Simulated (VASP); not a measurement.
# Eu2Sb2Au (a cell with a defect) in VASP: further runs

The runs below take Eu2Sb2Au (a cell with a defect) through density of states, with PBE+U.

Program: VASP 6.6.1. These are calculated values, not measurements. Logs are shortened: lines on timing, memory, paths and dates and some standing lists are left out, and cuts for length are marked.

**1. The cell of the first run**

The cell holds a defect, 5 atoms: a = 4.802 Å, b = 4.770 Å, c = 8.587 Å, α = 90.02°, β = 90.12°, γ = 60.17°.

**2. Density of states, PBE+U, collinear spin, ferrimagnetic start**

File POSCAR:

```
Eu2Sb2Au
1.0
    2.4151920000      4.1505270000     -0.0051490000
   -2.3836040000      4.1322890000     -0.0008080000
   -0.0078900000     -0.0062500000      8.5865570000
Sb Au Eu
2 1 2
Direct
    0.3419260000      0.3047430000      0.2440760000
    0.6797100000      0.6437920000      0.7980030000
    0.3306360000      0.3026770000      0.7671170000
    0.9534950000      0.0410590000      0.9666270000
    0.0532640000      0.9661580000      0.4998310000
```

File INCAR.step1:

```
PREC = Accurate
ENCUT = 520
EDIFF = 1E-7
ISMEAR = -1
SIGMA = 0.1
LREAL = False
LASPH = True
NELM = 150
ALGO = Normal
ISIF = 2
LWAVE = False
LCHARG = True
ISPIN = 2
MAGMOM = -0.08 -0.03 -0.02 7.44 7.6
LMAXMIX = 6
LDAU = True
LDAUTYPE = 2
LDAUL = -1 -1 3
LDAUU = 0 0 2.44
LDAUJ = 0 0 0
LDAUPRINT = 1
GGA = PE
NBANDS = 40
```

File KPOINTS.step1:

```
regular mesh
0
Gamma
  4 4 2
```

File INCAR.step2:

```
PREC = Accurate
ENCUT = 520
EDIFF = 1E-7
ISMEAR = -5
SIGMA = 0.1
LREAL = False
LASPH = True
NELM = 150
ALGO = Normal
ISIF = 2
LWAVE = False
LCHARG = False
ISPIN = 2
MAGMOM = -0.08 -0.03 -0.02 7.44 7.6
LORBIT = 10
LMAXMIX = 6
LDAU = True
LDAUTYPE = 2
LDAUL = -1 -1 3
LDAUU = 0 0 2.44
LDAUJ = 0 0 0
LDAUPRINT = 1
GGA = PE
NBANDS = 40
NEDOS = 2001
ICHARG = 11
```

File KPOINTS.step2:

```
regular mesh
0
Gamma
  6 6 3
```

Potentials or basis: VASP PAW PBE potentials, release 64 (Sb, Au, Eu).

Command:

```bash
cat potpaw_PBE.64/Sb/POTCAR potpaw_PBE.64/Au/POTCAR potpaw_PBE.64/Eu/POTCAR > POTCAR
cp INCAR.step1 INCAR
cp KPOINTS.step1 KPOINTS
mpirun -np 1 vasp_std > vasp.out
cp INCAR.step2 INCAR
cp KPOINTS.step2 KPOINTS
mpirun -np 1 vasp_std > vasp.out
```

OUTCAR:

```text
PREC = Accurate
   ENCUT = 520
   EDIFF = 1E-7
   ISMEAR = -5
   LREAL = False
   LASPH = True
   NELM = 150
   ISIF = 2
   ISPIN = 2
   LORBIT = 10
   GGA = PE
   ICHARG = 11

 ion  position               nearest neighbor table
   1  0.342  0.305  0.244-   5 3.41   4 3.50   5 3.52   4 3.61
   2  0.680  0.644  0.798-   3 2.73   3 2.74   3 2.87   4 2.89   4 3.14   4 3.36   5 3.65
   3  0.331  0.303  0.767-   2 2.73   2 2.74   2 2.87   4 3.12   4 3.17   5 3.42   4 3.51
   4  0.953  0.041  0.967-   2 2.89   3 3.12   2 3.14   3 3.17   2 3.36   1 3.50   3 3.51   1 3.61

   5  0.053  0.966  0.500-   1 3.41   3 3.42   1 3.52   2 3.65

  LATTYP: Found a triclinic cell.
 ALAT       =     4.8020884297
 B/A-ratio  =     0.9934156273
 C/A-ratio  =     1.7880892918
 COS(alpha) =     0.0003407580
 COS(beta)  =     0.0021635074
 COS(gamma) =     0.4973900747

  Lattice vectors:

 A1 = (  -2.4151920000,  -4.1505270000,   0.0051490000)
 A2 = (   2.3836040000,  -4.1322890000,   0.0008080000)
 A3 = (  -0.0078900000,  -0.0062500000,   8.5865570000)

Analysis of symmetry for initial positions (statically):
=====================================================================
 Subroutine PRICEL returns:
 Original cell was already a primitive cell.

 Routine SETGRP: Setting up the symmetry group for a
 triclinic supercell.

 Subroutine GETGRP returns: Found  1 space group operations
 (whereof  1 operations were pure point group operations)
 out of a pool of  2 trial point group operations.

The static configuration has the point symmetry C_1 .

Analysis of symmetry for dynamics (positions and initial velocities):
=====================================================================
 Subroutine PRICEL returns:
 Original cell was already a primitive cell.

 Routine SETGRP: Setting up the symmetry group for a
 triclinic supercell.

 Subroutine GETGRP returns: Found  1 space group operations
 (whereof  1 operations were pure point group operations)
 out of a pool of  2 trial point group operations.

The dynamic configuration has the point symmetry C_1 .

Analysis of structural, dynamic, and magnetic symmetry:
=====================================================================
 Subroutine PRICEL returns:
 Original cell was already a primitive cell.

 Routine SETGRP: Setting up the symmetry group for a
 triclinic supercell.

 Subroutine GETGRP returns: Found  1 space group operations
 (whereof  1 operations were pure point group operations)
 out of a pool of  2 trial point group operations.

The overall configuration has the point symmetry C_1 .

 Subroutine INISYM returns: Found  1 space group operations
 (whereof  1 operations are pure point group operations),
 and found     1 'primitive' translations

[... 191 lines left out ...]
 -0.0025  0.9594  0.0007  0.0001 -0.0076 -0.0012 -0.0012
 -0.0002  0.0007  0.9617  0.0005  0.0024 -0.0090 -0.0001
  0.0035  0.0001  0.0005  0.9685  0.0005 -0.0002  0.0000
 -0.0007 -0.0076  0.0024  0.0005  0.9670  0.0004  0.0005
 -0.0012 -0.0012 -0.0090 -0.0002  0.0004  0.9615  0.0013
 -0.0001 -0.0012 -0.0001  0.0000  0.0005  0.0013  0.9692

spin component  2

  0.0005 -0.0000 -0.0000 -0.0002 -0.0000 -0.0000  0.0000
 -0.0000  0.0009  0.0000  0.0000  0.0001  0.0000  0.0000
 -0.0000  0.0000  0.0008  0.0000 -0.0001  0.0000  0.0000
 -0.0002  0.0000  0.0000  0.0005  0.0000  0.0001 -0.0000
 -0.0000  0.0001 -0.0001  0.0000  0.0005  0.0000 -0.0000
 -0.0000  0.0000  0.0000  0.0001  0.0000  0.0010  0.0000
  0.0000  0.0000  0.0000 -0.0000 -0.0000  0.0000  0.0003

 occupancies and eigenvectors

  o =  0.0002  v =  0.0000  0.0000  0.0000  0.0000  0.0000  0.0000  0.0000  0.6963 -0.0273  0.0248  0.7141  0.0025 -0.0620  0.0015      0.0000  0.0000  0.0000  0.0000  0.0000  0.0000  0.0000  0.0000  0.0000  0.0000  0.0000  0.0000  0.0000  0.0000
  o =  0.0003  v =  0.0000  0.0000  0.0000  0.0000  0.0000  0.0000  0.0000 -0.0059 -0.0101 -0.0358  0.0027  0.0659 -0.0186  0.9969      0.0000  0.0000  0.0000  0.0000  0.0000  0.0000  0.0000  0.0000  0.0000  0.0000  0.0000  0.0000  0.0000  0.0000
  o =  0.0005  v =  0.0000  0.0000  0.0000  0.0000  0.0000  0.0000  0.0000  0.0482 -0.1506  0.2470 -0.0675  0.9514 -0.0330 -0.0557      0.0000  0.0000  0.0000  0.0000  0.0000  0.0000  0.0000  0.0000  0.0000  0.0000  0.0000  0.0000  0.0000  0.0000
  o =  0.0007  v =  0.0000  0.0000  0.0000  0.0000  0.0000  0.0000  0.0000 -0.6877 -0.2015 -0.1622  0.6550  0.0850 -0.1531 -0.0222      0.0000  0.0000  0.0000  0.0000  0.0000  0.0000  0.0000  0.0000  0.0000  0.0000  0.0000  0.0000  0.0000  0.0000
  o =  0.0008  v =  0.0000  0.0000  0.0000  0.0000  0.0000  0.0000  0.0000 -0.1203 -0.0747  0.9304  0.0642 -0.2476 -0.2164  0.0441      0.0000  0.0000  0.0000  0.0000  0.0000  0.0000  0.0000  0.0000  0.0000  0.0000  0.0000  0.0000  0.0000  0.0000
  o =  0.0009  v =  0.0000  0.0000  0.0000  0.0000  0.0000  0.0000  0.0000  0.0896 -0.9177 -0.0124 -0.0912 -0.1405  0.3487  0.0068      0.0000  0.0000  0.0000  0.0000  0.0000  0.0000  0.0000  0.0000  0.0000  0.0000  0.0000  0.0000  0.0000  0.0000
  o =  0.0010  v =  0.0000  0.0000  0.0000  0.0000  0.0000  0.0000  0.0000 -0.1316  0.2970  0.2119  0.2099  0.0460  0.8960  0.0229      0.0000  0.0000  0.0000  0.0000  0.0000  0.0000  0.0000  0.0000  0.0000  0.0000  0.0000  0.0000  0.0000  0.0000
  o =  0.9521  v =  0.0169 -0.2060  0.6880 -0.0071 -0.2326  0.6535 -0.0520  0.0000  0.0000  0.0000  0.0000  0.0000  0.0000  0.0000      0.0000  0.0000  0.0000  0.0000  0.0000  0.0000  0.0000  0.0000  0.0000  0.0000  0.0000  0.0000  0.0000  0.0000
  o =  0.9541  v = -0.1932 -0.8064 -0.1221  0.0704 -0.4590 -0.2852 -0.0248  0.0000  0.0000  0.0000  0.0000  0.0000  0.0000  0.0000      0.0000  0.0000  0.0000  0.0000  0.0000  0.0000  0.0000  0.0000  0.0000  0.0000  0.0000  0.0000  0.0000  0.0000
  o =  0.9657  v =  0.6162 -0.1333 -0.0100 -0.7659 -0.0887 -0.0851  0.0270  0.0000  0.0000  0.0000  0.0000  0.0000  0.0000  0.0000      0.0000  0.0000  0.0000  0.0000  0.0000  0.0000  0.0000  0.0000  0.0000  0.0000  0.0000  0.0000  0.0000  0.0000
  o =  0.9684  v = -0.0321  0.1920  0.3082  0.0296 -0.2664 -0.2905  0.8431  0.0000  0.0000  0.0000  0.0000  0.0000  0.0000  0.0000      0.0000  0.0000  0.0000  0.0000  0.0000  0.0000  0.0000  0.0000  0.0000  0.0000  0.0000  0.0000  0.0000  0.0000
  o =  0.9710  v = -0.3396 -0.0065  0.5883 -0.2665  0.3037 -0.5316 -0.3044  0.0000  0.0000  0.0000  0.0000  0.0000  0.0000  0.0000      0.0000  0.0000  0.0000  0.0000  0.0000  0.0000  0.0000  0.0000  0.0000  0.0000  0.0000  0.0000  0.0000  0.0000
  o =  0.9719  v = -0.3321 -0.3838 -0.1502 -0.2858  0.6052  0.2924  0.4317  0.0000  0.0000  0.0000  0.0000  0.0000  0.0000  0.0000      0.0000  0.0000  0.0000  0.0000  0.0000  0.0000  0.0000  0.0000  0.0000  0.0000  0.0000  0.0000  0.0000  0.0000
  o =  0.9734  v = -0.5967  0.3246 -0.2191 -0.5048 -0.4449  0.1783 -0.0780  0.0000  0.0000  0.0000  0.0000  0.0000  0.0000  0.0000      0.0000  0.0000  0.0000  0.0000  0.0000  0.0000  0.0000  0.0000  0.0000  0.0000  0.0000  0.0000  0.0000  0.0000

 number of electron      55.0000000 magnetization      13.8086440

 Free energy of the ion-electron system (eV)
  ---------------------------------------------------
  ext. energy  EPLUGINS =         0.00000000
  ---------------------------------------------------
  free energy    TOTEN  =       -36.86096326 eV

  energy without entropy =      -36.86096326  energy(sigma->0) =      -36.86096326

 E-fermi :   3.6013     XC(G=0):  -9.1310

 val. band max:        3.6631934658   @ k =   0.0000   0.0000   0.0000
 cond. band min:       3.5708033500   @ k =  -0.1667   0.1667   0.3333
 fundamental gap:     -0.0923901158
 Fermi energy:         3.6012816901

 spin component 1

 k-point     1 :       0.0000    0.0000    0.0000
  band No.  band energies     occupation
      1     -37.2954      1.00000
      2     -37.0619      1.00000
      3     -16.1554      1.00000
      4     -16.1204      1.00000
      5     -16.1032      1.00000
      6     -15.9883      1.00000
[... 2009 lines left out ...]
     38      10.1300      0.00000
     39      10.1680      0.00000

 [... further k-points ...]

 [bands above 39 left out]

------------------------ aborting loop because EDIFF is reached ----------------------------------------

  FORCE on cell =-STRESS in cart. coord.  units (eV):
  Direction    XX          YY          ZZ          XY          YZ          ZX
  --------------------------------------------------------------------------------------
  -------------------------------------------------------------------------------------
  Total        0.2146630     -0.4001453     -0.2030812     -0.9178966     -0.6555838      1.6911468
  in kB        2.0154650     -3.7569535     -1.9067243     -8.6181064     -6.1552591     15.8781319
  external PRESSURE =      -1.2160710 kB  Pullay stress =       0.0000000 kB

 VOLUME and BASIS-vectors are now :
 -----------------------------------------------------------------------------
  energy-cutoff  :      520.00
  volume of cell :      170.64
      direct lattice vectors                 reciprocal lattice vectors
     2.415192000  4.150527000 -0.005149000     0.207930022  0.119939108  0.000278364
    -2.383604000  4.132289000 -0.000808000    -0.208847570  0.121528290 -0.000103447
    -0.007890000 -0.006250000  8.586557000     0.000105034  0.000083358  0.116461272

 POSITION                                       TOTAL-FORCE (eV/Angst)
 -----------------------------------------------------------------------------------
      0.09750      2.67693      2.09377        -0.006600      0.093151      0.078792
      0.10079      5.47650      6.84808        -1.097675      0.030987     -1.312797
      0.07103      2.61827      6.58495        -0.112919      0.395591     -0.617698
      2.19738      4.12113      8.29506         1.304576     -0.365952      2.202574
     -2.17824      4.21039      4.29077        -0.087381     -0.153777     -0.350869
 -----------------------------------------------------------------------------------
    total drift:                                0.004496     -0.006539      0.016137

  FREE ENERGIE OF THE ION-ELECTRON SYSTEM (eV)
  ---------------------------------------------------
  free  energy   TOTEN  =       -36.8609632607 eV

  energy  without entropy=      -36.8609632607  energy(sigma->0) =      -36.86096326

 total charge

# of ion       s       p       d       f       tot
--------------------------------------------------
    1        1.158   1.213   0.004   0.000   2.374
    2        1.126   1.341   0.034   0.000   2.500
    3        0.653   0.340   8.721   0.000   9.715
    4        2.037   5.756   0.332   6.735  14.860
    5        2.034   5.754   0.195   6.767  14.751
--------------------------------------------------
tot          7.008  14.403   9.286  13.502  44.200

 magnetization (x)

# of ion       s       p       d       f       tot
--------------------------------------------------
    1       -0.004  -0.056   0.001   0.000  -0.059
    2       -0.007  -0.030   0.003   0.000  -0.034
    3       -0.005   0.002  -0.013   0.000  -0.016
    4       -0.012  -0.114   0.061   6.712   6.647
    5       -0.013  -0.118   0.041   6.759   6.669
--------------------------------------------------
tot         -0.041  -0.317   0.094  13.471  13.207
```

Wall time 33 min (1 thread of AMD EPYC 7R13 (Zen 3), shared host); peak memory 0.73 GiB.

What came out:

- Net moment: 13.81 μB per cell
- Site moments: Sb -0.06, -0.03; Au -0.02; Eu +6.65, +6.67 μB
- Valence electrons inside the program's atomic spheres: Sb 2.37, 2.50; Au 9.71; Eu 14.86, 14.75

Eigenvalues of the final occupation matrices:
```
    site  spin  trace                         eigenvalues
site 4 f     1   6.69  0.93 0.94 0.95 0.96 0.96 0.97 0.97
site 4 f     2   0.01  0.00 0.00 0.00 0.00 0.00 0.00 0.00
site 5 f     1   6.76  0.95 0.95 0.97 0.97 0.97 0.97 0.97
site 5 f     2   0.00  0.00 0.00 0.00 0.00 0.00 0.00 0.00
```

Caveat: the k points lie up to 0.38 Å⁻¹ apart; spin-orbit coupling is left out, which moves the levels of the heavy elements; tetrahedron occupations give inexact forces and stress in metals. The state reached can hang on the start; a lower one may exist.

(Part 1 of 2 ends here.)
